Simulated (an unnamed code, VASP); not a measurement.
**Two plane-wave programs on CuHS2**

File INCAR:

```
ALGO = Normal ; EDIFF = 1E-6
ENCUT = 520 ; GGA = PE
ISIF = 2 ; ISMEAR = 1
ISPIN = 2 ; LASPH = True
LCHARG = False ; LDAU = True
LDAUJ = 0 0 0 ; LDAUL = 2 -1 -1
LDAUPRINT = 1 ; LDAUTYPE = 2
LDAUU = 1.72 0 0 ; LMAXMIX = 4
LORBIT = 11 ; LREAL = Auto
LWAVE = False ; MAGMOM = 1 1 1 1 0 0 0 0 0 0 0 0 0 0 0 0
NBANDS = 66 ; NELM = 150
PREC = Accurate ; SIGMA = 0.129
```

The input KPOINTS:

```
k-points
0
Gamma
  3 3 5
```

Contents of POSCAR:

```
CuHS2
1.0
   -5.5409038200     -4.9639803700      0.0000000000
   -5.5409038200      4.9639803700      0.0000000000
    0.0000000000      0.0000000000     -3.3290337000
Cu S H
4 8 4
Direct
    0.8627400000      0.1372600000      0.0000000000
    0.3627400000      0.6372600000      0.0000000000
    0.8872600000      0.6127400000      0.5000000000
    0.3872600000      0.1127400000      0.5000000000
    0.5797500000      0.0782500000      0.0000000000
    0.0797500000      0.5782500000      0.0000000000
    0.8282500000      0.3297500000      0.5000000000
    0.3282500000      0.8297500000      0.5000000000
    0.6776250000      0.6767850000      0.0000000000
    0.1776250000      0.1767850000      0.0000000000
    0.9267850000      0.9276250000      0.5000000000
    0.4267850000      0.4276250000      0.5000000000
    0.6422530000      0.8298730000      0.0000000000
    0.1422530000      0.3298730000      0.0000000000
    0.5798730000      0.3922530000      0.5000000000
    0.0798730000      0.8922530000      0.5000000000
```

Input for the unnamed code:

```yaml
crystal:
  lattice:
    - [5.54090382, 4.96398037, 0.0]
    - [5.54090382, -4.96398037, 0.0]
    - [0.0, 0.0, 3.3290337]
  atoms:
    - { symbol: Cu, position: [0.13726, 0.86274, 0.0], spin: 1.0 }
    - { symbol: Cu, position: [0.63726, 0.36274, 0.0], spin: 1.0 }
    - { symbol: Cu, position: [0.11274, 0.38726, 0.5], spin: 1.0 }
    - { symbol: Cu, position: [0.61274, 0.88726, 0.5], spin: 1.0 }
    - { symbol: S, position: [0.42025, 0.92175, 0.0], spin: 0.0 }
    - { symbol: S, position: [0.92025, 0.42175, 0.0], spin: 0.0 }
    - { symbol: S, position: [0.17175, 0.67025, 0.5], spin: 0.0 }
    - { symbol: S, position: [0.67175, 0.17025, 0.5], spin: 0.0 }
    - { symbol: S, position: [0.322375, 0.323215, 0.0], spin: 0.0 }
    - { symbol: S, position: [0.822375, 0.823215, 0.0], spin: 0.0 }
    - { symbol: S, position: [0.073215, 0.072375, 0.5], spin: 0.0 }
    - { symbol: S, position: [0.573215, 0.572375, 0.5], spin: 0.0 }
    - { symbol: H, position: [0.357747, 0.170127, 0.0], spin: 0.0 }
    - { symbol: H, position: [0.857747, 0.670127, 0.0], spin: 0.0 }
    - { symbol: H, position: [0.420127, 0.607747, 0.5], spin: 0.0 }
    - { symbol: H, position: [0.920127, 0.107747, 0.5], spin: 0.0 }
kpoints:
  mp_grid: { grid: [3, 3, 5], shift: [0, 0, 0] }
magnetization:
  spin_polarized: true
scf:
  occupations: { method: cold, width: 0.129 }
  lower_state_search: "off"
  max_iter: 200
hamiltonian:
  pseudopotentials: { kind: paw }
  xc: pbe
  hubbard:
    projectors: all-electron-ortho-atomic
    sites: [{ species: Cu, l: d, u_eff: 1.72 }]
basis:
  ecutwfc: 420
  fft_grid_basis: typed
output:
  forces: true
  stress: true
  eigenvalues: true
  bader: true
  populations: true
  elf: true
  write_potential: true
  volumetric_format: npy
  dos:
    e_range: [-12, 8]
    de: 0.05
    projected: { site_lists: { Cu: [Cu], H: [H], S: [S] } }
checkpoint:
  read: saved_state
```

Alike in both runs: task single point; functional PBE; k mesh 3 × 3 × 5; collinear spin; Hubbard terms Cu d U = 1.72 eV.

```csv
,VASP,unnamed code
version,VASP 6.6.1,unnamed code
potentials or method,"VASP PAW PBE potentials, release 64 (Cu, S, H), cutoff 520 eV",PAW plane waves
occupations,"methfessel-paxton of order 1, width 0.129 eV","cold, width 0.129 eV"
valence electrons in the cell,96,128
```

|  | VASP | unnamed code | unnamed code less VASP |
| --- | --- | --- | --- |
| rms of the force components (eV/Å) | 4.103 | 4.228 | +0.1247 |
| net moment per atom (μB) | 0.00 | 0.00 | 0.000 |

The programs project onto different local orbitals, so the same U acts differently, and such runs can settle in different states. VASP's potentials hold 96 valence electrons a cell and the unnamed code's 128, so a difference there can come from the potentials and not from the codes. The unnamed code's warnings: filled band counts differ across k points, seeded moment not kept, stability check not made.

The k mesh is coarse, so the values compare programs but aren't converged.
